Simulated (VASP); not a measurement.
# MgSe (Imm2) in VASP: further runs, part 2 of 2

VASP 6.6.1.

**3. Single point, PBEsol (strained cell)**

File INCAR:

```
PREC = Accurate ; ENCUT = 600
EDIFF = 1E-6 ; ISMEAR = 0
SIGMA = 0.02 ; LREAL = False
LASPH = True ; NELM = 120
ALGO = Normal ; ISIF = 2
LWAVE = False ; LCHARG = False
GGA = PS ; NBANDS = 11
GGA_COMPAT = False
```

File KPOINTS:

```
Automatic mesh
0
Gamma
  6 6 6
```

File POSCAR:

```
MgSe
1.0
    0.0184481748      2.9797684398      2.9577680581
    2.9797684398      0.0184481748      2.9577680581
    2.9982166146      2.9982166146      0.0000000000
Mg Se
1 1
Direct
    0.0012032183      0.0012032183     -0.0012032183
    0.2487967817      0.2487967817      0.2512032183
```

Potentials or basis: VASP PAW PBE potentials, release 64 (Mg, Se).

Command:

```bash
cat potpaw_PBE.64/Mg/POTCAR potpaw_PBE.64/Se/POTCAR > POTCAR
mpirun -np 1 vasp_std > vasp.out
```

OUTCAR:

```text
PREC = Accurate
   ENCUT = 600
   EDIFF = 1E-6
   ISMEAR = 0
   LREAL = False
   LASPH = True
   NELM = 120
   ISIF = 2
   GGA = PS

 ion  position               nearest neighbor table
   1  0.001  0.001  0.999-   2 2.57   2 2.57   2 2.58   2 2.58
   2  0.249  0.249  0.251-   1 2.57   1 2.57   1 2.58   1 2.58

  LATTYP: Found a body centered orthorhombic cell.
 ALAT       =     4.1879392813
 B/A-ratio  =     1.0124594256
 C/A-ratio  =     1.4125171639

  Lattice vectors:

 A1 = (   2.9797684398,   0.0184481748,  -2.9577680581)
 A2 = (  -2.9797684398,  -0.0184481748,  -2.9577680581)
 A3 = (   0.0184481748,   2.9797684398,   2.9577680581)

Analysis of symmetry for initial positions (statically):
=====================================================================
 Subroutine PRICEL returns:
 Original cell was already a primitive cell.

 Routine SETGRP: Setting up the symmetry group for a
 body centered orthorhombic supercell.

 Subroutine GETGRP returns: Found  4 space group operations
 (whereof  4 operations were pure point group operations)
 out of a pool of  8 trial point group operations.

The static configuration has the point symmetry C_2v.

Analysis of symmetry for dynamics (positions and initial velocities):
=====================================================================
 Subroutine PRICEL returns:
 Original cell was already a primitive cell.

 Routine SETGRP: Setting up the symmetry group for a
 body centered orthorhombic supercell.

 Subroutine GETGRP returns: Found  4 space group operations
 (whereof  4 operations were pure point group operations)
 out of a pool of  8 trial point group operations.

The dynamic configuration has the point symmetry C_2v.

 Subroutine INISYM returns: Found  4 space group operations
 (whereof  4 operations are pure point group operations),
 and found     1 'primitive' translations

----------------------------------------------------------------------------------------

                                     Primitive cell

  volume of cell :      52.5221

  direct lattice vectors                    reciprocal lattice vectors
     0.018448175  2.979768440  2.957768058    -0.168843609  0.168843609  0.169046386
     2.979768440  0.018448175  2.957768058     0.168843609 -0.168843609  0.169046386
     2.998216615  2.998216615  0.000000000     0.166765803  0.166765803 -0.169046386

  length of vectors
     4.198541672  4.198541672  4.240118599     0.292562829  0.292562829  0.290169513

  position of ions in fractional coordinates (direct lattice)
     0.001203218  0.001203218  0.998796782
     0.248796782  0.248796782  0.251203218

  ion indices of the primitive-cell ions
   primitive index   ion index
                 1           1
                 2           2

----------------------------------------------------------------------------------------

 KPOINTS: Automatic mesh

Automatic generation of k-mesh.
 Grid dimensions read from file:
 generate k-points for:    6    6    6
[... 23 lines left out ...]
  0.333333  0.000000  0.000000      4.000000
  0.500000  0.000000  0.000000      2.000000
  0.166667  0.166667  0.000000      2.000000
  0.333333  0.166667  0.000000      4.000000
[... 16 lines left out ...]
 -0.166667  0.333333  0.166667      4.000000
  0.500000  0.500000  0.166667      4.000000
 [... further k-points ...]
   k-points           NKPTS =     46   k-points in BZ     NKDIM =     46   number of bands    NBANDS=     11
   number of dos      NEDOS =    301   number of ions     NIONS =      2
   total plane-waves  NPLWV =  46656
   dimension x,y,z NGX =    36 NGY =   36 NGZ =   36
   dimension x,y,z NGXF=    72 NGYF=   72 NGZF=   72
   ions per type =               1   1
   NGX,Y,Z   is equivalent  to a cutoff of  14.25, 14.25, 14.11 a.u.
   NGXF,Y,Z  is equivalent  to a cutoff of  28.51, 28.51, 28.23 a.u.
 SYSTEM =  unknown system
   PREC   = accura    normal or accurate (medium, high low for compatibility)
   ISTART =      0    job   : 0-new  1-cont  2-samecut
   ICHARG =      2    charge: 1-file 2-atom 10-const
   ISPIN  =      1    spin polarized calculation?
   LNONCOLLINEAR =      F non collinear calculations
   LSORBIT =      F    spin-orbit coupling
   LASPH  =      T    aspherical Exc in radial PAW
   ENCUT  =  600.0 eV  44.10 Ry    6.64 a.u.   8.39  8.39  8.47*2*pi/ulx,y,z
   NELM   =    120;   NELMIN=  2; NELMDL= -5     # of ELM steps
   EDIFF  = 0.1E-05   stopping-criterion for ELM
   LREAL  =      F    real-space projection
   EDIFFG = 0.1E-04   stopping-criterion for IOM
   NSW    =      0    number of steps for IOM
   IBRION =     -1    ionic relax: 0-MD 1-quasi-New 2-CG
   NFREE  =      0    steps in history (QN), initial steepest desc. (CG)
   ISIF   =      2    stress and relaxation
   ISYM   =      2    0-nonsym 1-usesym 2-fastsym
   POTIM  = 0.5000    time-step for ionic-motion
   TEBEG  =    0.0;   TEEND  =   0.0 temperature during run
   PSTRESS=    0.0 pullay stress
   NELECT =       8.0000    total number of electrons
   NUPDOWN=      -1.0000    fix difference up-down
   EMIN   =  10.00;   EMAX   =-10.00  energy-range for DOS
   EFERMI =   0.00;   METHOD = LEGACY
   ISMEAR =     0;   SIGMA  =   0.02  broadening in eV -4-tet -1-fermi 0-gaus
   EFERMI_NEDOS =   21; number of points for ismear=-14 and -15
   IALGO  =     38    algorithm
   IMIX   =      4    mixing-type and parameters
     AMIX     =   0.40;   BMIX     =  1.00
     AMIX_MAG =   1.60;   BMIX_MAG =  1.00
  volume/ion in A,a.u.               =      26.26       177.22
  Fermi-wavevector in a.u.,A,eV,Ry     =   0.874294  1.652175 10.400149  0.764389
  Thomas-Fermi vector in A             =   1.993804
   LORBIT       =      0    0 simple, 1 ext, 2 COOP (PROOUT), +10 PAW based schemes
   GGA     = PS    functional components
   LHFCALC =     F    Hartree Fock is set to
   AEXX    =    0.0000 exact exchange contribution
   IVDW    =     0    specifies the selected vdW correction
   LEPSILON=     F    determine dielectric tensor
   LRPA    =     F    only Hartree local field effects (RPA)
 non-spin polarized calculation
 Gauss-broadening in eV      SIGMA  =   0.02
  energy-cutoff  :      600.00
  volume of cell :       52.52
 maximum number of plane-waves:      1799
 NGX is ok and might be reduce to    36
   NGX = 17   NGY = 17   NGZ = 17

 number of electron       8.0000000 magnetization

 Free energy of the ion-electron system (eV)
  ---------------------------------------------------
  ext. energy  EPLUGINS =         0.00000000
  ---------------------------------------------------
  free energy    TOTEN  =        -8.00417030 eV

  energy without entropy =       -8.00417030  energy(sigma->0) =       -8.00417030

 E-fermi :   0.7087     XC(G=0):  -8.3578

 val. band max:        0.6191449616   @ k =   0.0000   0.0000   0.0000
 cond. band min:       3.0914869309   @ k =   0.0000   0.0000   0.0000
 fundamental gap:      2.4723419693
 Fermi energy:         0.7086976228

 k-point     1 :       0.0000    0.0000    0.0000
  band No.  band energies     occupation
      1     -11.0391      2.00000
      2       0.5452      2.00000
      3       0.6010      2.00000
      4       0.6191      2.00000
      5       3.0915      0.00000
      6       7.5702      0.00000
      7       7.6511      0.00000
      8       7.7218      0.00000
      9      10.7758      0.00000
     10      10.8975      0.00000
     11      12.1314      0.00000
[... 309 lines left out ...]
 k-point    24 :       0.5000    0.5000    0.1667
  band No.  band energies     occupation
      1     -10.3395      2.00000
      2      -2.1730      2.00000
      3      -0.9271      2.00000
      4      -0.3430      2.00000
      5       4.5652      0.00000
      6       6.1267      0.00000
      7       9.2908      0.00000
      8      10.1828      0.00000
      9      11.3866      0.00000
     10      13.4688      0.00000
     11      14.3530      0.00000

 [... further k-points ...]

------------------------ aborting loop because EDIFF is reached ----------------------------------------

  FORCE on cell =-STRESS in cart. coord.  units (eV):
  Direction    XX          YY          ZZ          XY          YZ          ZX
  --------------------------------------------------------------------------------------
  -------------------------------------------------------------------------------------
  Total       -0.0740328     -0.0740328     -0.0350737     -0.0915492      0.0000000      0.0000000
  in kB       -2.2583539     -2.2583539     -1.0699174     -2.7926887      0.0000000      0.0000000
  external PRESSURE =      -1.8622084 kB  Pullay stress =       0.0000000 kB

 VOLUME and BASIS-vectors are now :
 -----------------------------------------------------------------------------
  energy-cutoff  :      600.00
  volume of cell :       52.52
      direct lattice vectors                 reciprocal lattice vectors
     0.018448175  2.979768440  2.957768058    -0.168843609  0.168843609  0.169046386
     2.979768440  0.018448175  2.957768058     0.168843609 -0.168843609  0.169046386
     2.998216615  2.998216615  0.000000000     0.166765803  0.166765803 -0.169046386

 POSITION                                       TOTAL-FORCE (eV/Angst)
 -----------------------------------------------------------------------------------
      2.99822      2.99822      0.00712         0.000000      0.000000      0.000668
      1.49911      1.49911      1.47177        -0.000000     -0.000000     -0.000668
 -----------------------------------------------------------------------------------
    total drift:                                0.000000      0.000000      0.000042

  FREE ENERGIE OF THE ION-ELECTRON SYSTEM (eV)
  ---------------------------------------------------
  free  energy   TOTEN  =        -8.0041703038 eV

  energy  without entropy=       -8.0041703038  energy(sigma->0) =       -8.00417030
```

stdout:

```text
POSCAR found type information on POSCAR MgSe
 POSCAR found :  2 types and       2 ions
 scaLAPACK will be used
 -----------------------------------------------------------------------------
|                                                                             |
|                                                                             |
|     You enforced a specific xc type in the INCAR file but a different       |
|     I HOPE YOU KNOW WHAT YOU ARE DOING!                                     |
|                                                                             |
 -----------------------------------------------------------------------------

 LDA part: xc-table for (Slater+PW92), standard interpolation
 POSCAR, INCAR and KPOINTS ok, starting setup
 FFT: planning ... GRIDC
 FFT: planning ... GRID_SOFT
 FFT: planning ... GRID
 WAVECAR not read
 entering main loop
```

It took 47 s on 1 thread of Intel Xeon 8259CL, shared host; peak memory 0.23 GiB.

Results:

```yaml
Free_energy: -8.0042 eV
Pressure: -0.2 GPa
Band_gap_on_the_k_mesh: 2.47 eV
```

Levels at points of the mesh, in eV from the valence-band top:
```tsv
k point	band 1	band 2	band 3	band 4	band 5	band 6	band 7	band 8
(0.00, 0.00, 0.00)	-11.66	-0.07	-0.02	0.00	2.47	6.95	7.03	7.10
(0.50, 0.00, 0.00)	-11.09	-3.27	-0.45	-0.39	4.07	6.73	6.85	7.98
(0.50, 0.50, 0.00)	-10.91	-2.97	-1.23	-1.12	3.24	4.75	10.62	11.11
(0.00, 0.00, 0.50)	-11.10	-3.29	-0.38	-0.38	4.13	6.85	6.86	7.98
(0.50, 0.00, 0.50)	-10.92	-3.01	-1.14	-1.14	3.26	4.80	10.52	11.10
```

Caveat: the cell differs from its parent crystal (strained cell); the PAW data sets were made with another functional, which shifts forces and pressure a little.

**4. Single point, PBEsol (strained cell)**

File INCAR:

```
PREC = Accurate
ENCUT = 600
EDIFF = 1E-6
ISMEAR = 0
SIGMA = 0.02
LREAL = F
LASPH = T
NELM = 120
ALGO = Normal
ISIF = 2
LWAVE = F
LCHARG = F
GGA = PS
NBANDS = 11
GGA_COMPAT = F
```

File KPOINTS:

```
regular mesh
0
Gamma
  6 6 6
```

File POSCAR:

```
MgSe
1.0
    0.0169956710      2.9812209436      2.9516298572
    2.9812209436      0.0169956710      2.9516298572
    2.9982166146      2.9982166146      0.0000000000
Mg Se
1 1
Direct
    0.0011459366      0.0011459366     -0.0011459366
    0.2488540634      0.2488540634      0.2511459366
```

Potentials or basis: VASP PAW PBE potentials, release 64 (Mg, Se).

Command:

```bash
cat potpaw_PBE.64/Mg/POTCAR potpaw_PBE.64/Se/POTCAR > POTCAR
mpirun -np 1 vasp_std > vasp.out
```

OUTCAR:

```text
PREC = Accurate
   ENCUT = 600
   EDIFF = 1E-6
   ISMEAR = 0
   LREAL = F
   LASPH = T
   NELM = 120
   ISIF = 2
   GGA = PS

 ion  position               nearest neighbor table
   1  0.001  0.001  0.999-   2 2.57   2 2.57   2 2.58   2 2.58
   2  0.249  0.249  0.251-   1 2.57   1 2.57   1 2.58   1 2.58

  LATTYP: Found a body centered orthorhombic cell.
 ALAT       =     4.1920475824
 B/A-ratio  =     1.0114671926
 C/A-ratio  =     1.4082043675

  Lattice vectors:
[... 522 lines left out ...]

 [... further k-points ...]

------------------------ aborting loop because EDIFF is reached ----------------------------------------

  FORCE on cell =-STRESS in cart. coord.  units (eV):
  Direction    XX          YY          ZZ          XY          YZ          ZX
  --------------------------------------------------------------------------------------
  -------------------------------------------------------------------------------------
  Total       -0.0615949     -0.0615949     -0.0093002     -0.0817895      0.0000000      0.0000000
  in kB       -1.8810017     -1.8810017     -0.2840135     -2.4977103      0.0000000      0.0000000
  external PRESSURE =      -1.3486723 kB  Pullay stress =       0.0000000 kB

 VOLUME and BASIS-vectors are now :
 -----------------------------------------------------------------------------
  energy-cutoff  :      600.00
  volume of cell :       52.46
      direct lattice vectors                 reciprocal lattice vectors
     0.016995671  2.981220944  2.951629857    -0.168678138  0.168678138  0.169397934
     2.981220944  0.016995671  2.951629857     0.168678138 -0.168678138  0.169397934
     2.998216615  2.998216615  0.000000000     0.166765803  0.166765803 -0.169397934

 POSITION                                       TOTAL-FORCE (eV/Angst)
 -----------------------------------------------------------------------------------
      2.99822      2.99822      0.00676         0.000000      0.000000     -0.001113
      1.49911      1.49911      1.46905        -0.000000     -0.000000      0.001113
 -----------------------------------------------------------------------------------
    total drift:                                0.000000      0.000000      0.000042

  FREE ENERGIE OF THE ION-ELECTRON SYSTEM (eV)
  ---------------------------------------------------
  free  energy   TOTEN  =        -8.0042337710 eV

  energy  without entropy=       -8.0042337710  energy(sigma->0) =       -8.00423377
```

OSZICAR:

```text
N       E                     dE             d eps       ncg     rms          rms(c)
DAV:   1     0.259411349816E+02    0.25941E+02   -0.35952E+03  1020   0.643E+02
DAV:   2    -0.639231728720E+01   -0.32333E+02   -0.30966E+02  1224   0.945E+01
DAV:   3    -0.835380258918E+01   -0.19615E+01   -0.19582E+01  1235   0.264E+01
DAV:   4    -0.836772419033E+01   -0.13922E-01   -0.13921E-01  1212   0.264E+00
DAV:   5    -0.836783716146E+01   -0.11297E-03   -0.11297E-03  1215   0.236E-01    0.292E+00
DAV:   6    -0.804527040935E+01    0.32257E+00   -0.65654E-01  1093   0.282E+00    0.174E+00
DAV:   7    -0.800312137061E+01    0.42149E-01   -0.23845E-01  1174   0.181E+00    0.949E-01
DAV:   8    -0.800445401425E+01   -0.13326E-02   -0.10353E-02  1156   0.517E-01    0.335E-01
DAV:   9    -0.800419403412E+01    0.25998E-03   -0.56056E-04  1219   0.111E-01    0.170E-01
DAV:  10    -0.800423194351E+01   -0.37909E-04   -0.34156E-04  1111   0.755E-02    0.193E-02
DAV:  11    -0.800423323164E+01   -0.12881E-05   -0.22738E-05  1225   0.193E-02    0.185E-02
DAV:  12    -0.800423377099E+01   -0.53936E-06   -0.14262E-06  1177   0.582E-03
   1 F= -.80042338E+01 E0= -.80042338E+01  d E =-.509900E-16
```

Run time: 58 s. Hardware: 1 thread of Intel Xeon 8259CL, shared host; peak memory 0.22 GiB.

What came out:

```yaml
Free_energy: -8.0042 eV
Pressure: -0.1 GPa
Band_gap_on_the_k_mesh: 2.48 eV
```

Stress tensor (GPa, compression positive):
```
-0.19 -0.25  0.00
-0.25 -0.19  0.00
 0.00  0.00 -0.03
```

Caveat: the cell differs from its parent crystal (strained cell); the PAW data sets were made with another functional, which shifts forces and pressure a little.

**5. Single point, PBEsol (strained cell)**

File INCAR:

```
SYSTEM = MgSe
ALGO = Normal ; EDIFF = 1E-6
ENCUT = 600 ; GGA = PS
GGA_COMPAT = .FALSE. ; ISIF = 2
ISMEAR = 0 ; LASPH = .TRUE.
LCHARG = .FALSE. ; LREAL = .FALSE.
LWAVE = .FALSE. ; NBANDS = 11
NELM = 120 ; PREC = Accurate
SIGMA = 0.02
```

File KPOINTS:

```
k-points
0
G
  6 6 6
  0 0 0
```

File POSCAR:

```
MgSe
1.0
    0.0156668155      2.9825497992      2.9488785890
    2.9825497992      0.0156668155      2.9488785890
    2.9982166146      2.9982166146     -0.0000000001
Mg Se
1 1
Direct
    0.0010677159      0.0010677159     -0.0010677159
    0.2489322841      0.2489322841      0.2510677159
```

Command:

```bash
cat potpaw_PBE.64/Mg/POTCAR potpaw_PBE.64/Se/POTCAR > POTCAR
mpirun -np 1 vasp_std > vasp.out
```

Run time: 51 s. Hardware: 1 thread of Intel Xeon 8259CL, shared host; peak memory 0.22 GiB.

The run converged. Its results:

* Free energy: -8.0043 eV
* Pressure: -0.1 GPa
* Band gap on the k mesh: 2.49 eV

Stress tensor (GPa, compression positive):
```
-0.19 -0.23  0.00
-0.23 -0.19  0.00
 0.00  0.00 -0.01
```

Levels at points of the mesh, in eV from the valence-band top:
```csv
k point,band 1,band 2,band 3,band 4,band 5,band 6,band 7,band 8,band 9
"(0.00, 0.00, 0.00)",-11.65,-0.06,0.00,0.00,2.49,6.97,7.04,7.10,10.13
"(0.50, 0.00, 0.00)",-11.08,-3.26,-0.45,-0.37,4.09,6.73,6.88,7.99,11.43
"(0.50, 0.50, 0.00)",-10.89,-2.96,-1.23,-1.14,3.25,4.74,10.67,11.12,11.14
"(0.00, 0.00, 0.50)",-11.10,-3.28,-0.39,-0.36,4.14,6.84,6.89,8.00,11.40
"(0.50, 0.00, 0.50)",-10.91,-3.01,-1.13,-1.12,3.27,4.82,10.53,11.08,11.28
```

Caveat: the cell differs from its parent crystal (strained cell); the PAW data sets were made with another functional, which shifts forces and pressure a little.

**6. Overview**

| cell | gap on the mesh (eV) | pressure (GPa) |
| --- | --- | --- |
| a = 4.201, b = 4.201, c = 4.240 Å, angles 59.7, 59.7, 59.8°, 2 atoms, atomic positions A | 2.47 | -0.2 |
| a = 4.199, b = 4.199, c = 4.240 Å, angles 59.7, 59.7, 59.8°, 2 atoms, atomic positions A | 2.47 | -0.2 |
| a = 4.195, b = 4.195, c = 4.240 Å, angles 59.6, 59.6, 59.9°, 2 atoms, atomic positions B | 2.48 | -0.1 |
| a = 4.194, b = 4.194, c = 4.240 Å, angles 59.6, 59.6, 60.0°, 2 atoms, atomic positions B | 2.49 | -0.1 |

Alike in all rows: task single point; level PBEsol; potentials or basis VASP PAW PBE potentials, release 64 (Mg, Se); no spin polarisation; k mesh 6 × 6 × 6; cutoff (eV) 600; smearing gaussian 0.02 eV.

Caveats: the PAW data sets were made with another functional, which shifts forces and pressure a little.

Total energies depend on the potentials used, so only differences within one code and one set of settings carry meaning.
